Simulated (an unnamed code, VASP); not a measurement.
# Two plane-wave programs on SiGe2

```
CELL_PARAMETERS angstrom
3.00713 0.00000 0.00000
-1.50356 2.60425 0.00000
0.00000 0.00000 13.75192
ATOMIC_POSITIONS crystal
Si 0.33333 0.66667 0.25000
Si 0.66667 0.33333 0.75000
Ge 0.33333 0.66667 0.90944
Ge 0.33333 0.66667 0.59056
Ge 0.66667 0.33333 0.09056
Ge 0.66667 0.33333 0.40944
```

Alike in both runs: functional PBE; k mesh 6 × 6 × 2; occupations gaussian, width 0.1 eV; no spin polarisation.

The unnamed code relaxed the structure, and its values are those at the end. VASP's run is a single point on that final structure, the one shown.

```csv
,VASP,unnamed code
version,VASP 6.6.1,unnamed code
potentials or method,"VASP PAW PBE potentials, release 64 (Si, Ge_d)","scalar-relativistic, plane waves, PAW"
plane-wave cutoff (eV),520,420
valence electrons in the cell,64,64
```

```tsv
	VASP	unnamed code	unnamed code less VASP
gap on the k mesh at the Fermi level (eV)	none	none	-
pressure (GPa)	0.1	0.1	-0.01
rms of the force components (eV/Å)	0.014	0.014	-0.0004
```

A gap of «none» marks a metal or a gap that the smearing closes. With one functional, cell and mesh, what is left measures potentials, basis and numerics.

The k mesh is coarse, so the values compare programs but aren't converged.

Time and hardware:

- unnamed code: 27 s of wall time on 1 thread of an AMD EPYC 7571, started by `dft run input.yaml --threads 1 --pin off --max-ram 2560MiB --backend cpu --events-out ev --progress --plain --runs-dir out`.

Each time is that of a single run on a shared host, so it is rough. The unnamed code's time covers its whole relaxation, of 4 steps. The unnamed code was a development build. These times show the scale of the cost.
